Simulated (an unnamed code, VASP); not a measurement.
**One calculation of CdS, two programs**

Contents of POSCAR:

```
CdS
1.0
    0.0218250000      2.9100000000      2.9100000000
    2.9318250000      0.0000000000      2.9318250000
    2.9100000000      2.9100000000      0.0218250000
Cd S
1 1
Direct
    0.0000000000      0.0000000000      0.0000000000
    0.7500000000      0.7500000000      0.7500000000
```

INCAR.step1

```
SYSTEM = CdS
  ALGO = Normal
  EDIFF = 1E-4
  ENCUT = 520
  GGA = PE
  ISMEAR = 0
  LASPH = .True.
  LCHARG = .False.
  LREAL = .False.
  LWAVE = .True.
  NBANDS = 16
  NELM = 80
  PREC = Accurate
  SIGMA = 0.05
```

Contents of INCAR.step2:

```
SYSTEM = CdS
  ALGO = Normal
  EDIFF = 1E-6
  ENCUT = 520
  ISIF = 2
  ISMEAR = 0
  ISTART = 1
  LASPH = .True.
  LCHARG = .True.
  LELF = .True.
  LMIXTAU = .True.
  LREAL = .False.
  LVHAR = .True.
  LWAVE = .False.
  METAGGA = R2SCAN
  NBANDS = 16
  NELM = 80
  PREC = Accurate
  SIGMA = 0.05
```

File KPOINTS:

```
k-points
0
Gamma
  8 8 8
  0 0 0
```

Input for the unnamed code:

```yaml
crystal:
  lattice:
    - [0.021825, 2.91, 2.91]
    - [2.931825, 0.0, 2.931825]
    - [2.91, 2.91, 0.021825]
  atoms:
    - { symbol: Cd, position: [0.0, 0.0, 0.0] }
    - { symbol: S, position: [0.75, 0.75, 0.75] }
basis:
  ecutwfc: 500
kpoints:
  mp_grid: { grid: [8, 8, 8] }
hamiltonian:
  xc: r2scan
scf:
  occupations: { method: gaussian, width: 0.05 }
output:
  forces: true
  stress: true
  eigenvalues: true
```

Change from the starting cell: strain +0.0150 x Voigt [0, 0, 0, 0, 1, 0], atoms carried along.

Alike in both runs: task single point; functional r2SCAN; k mesh 8 × 8 × 8; occupations gaussian, width 0.05 eV; no spin polarisation.

```csv
,VASP,unnamed code
version,VASP 6.6.1,unnamed code
potentials or method,"VASP PAW PBE potentials, release 64 (Cd, S)","scalar-relativistic, plane waves, PAW"
plane-wave cutoff (eV),520,500
valence electrons in the cell,18,26
```

The unnamed code gave:

| Item | Value |
| --- | --- |
| gap on the k mesh at the Fermi level (eV) | 1.58 |
| least direct gap on the mesh (eV) | 1.58 |
| pressure (GPa) | 1.9 |
| traceless stress, the component that is largest in VASP (GPa) | -0.87 |
| rms of the force components (eV/Å) | 0.064 |

Question: Estimate VASP's values.

Answer: gap on the k mesh at the Fermi level (eV): 1.58; least direct gap on the mesh (eV): 1.58; pressure (GPa): 2.3; traceless stress, the component that is largest in VASP (GPa): -0.89; rms of the force components (eV/Å): 0.066.

VASP's potentials were made for PBE, not for r2SCAN. Atom by atom the forces differ by 0.002 eV/Å (rms over components). The functional is the same, so the differences come from potentials, cutoffs and numerics. VASP's potentials hold 18 valence electrons a cell and the unnamed code's 26, so a difference there can come from the potentials and not from the codes.

Cost of the runs:

- unnamed code: 18 s of wall time on 1 thread of an Arm Neoverse V1, started by `dft run input.yaml --threads 1 --pin off --max-ram 2560MiB --backend cpu --events-out ev --progress --plain --runs-dir out`.

Each time is that of a single run on a shared host, so it is rough. A run may also have computed things that aren't shown. The unnamed code was a development build.
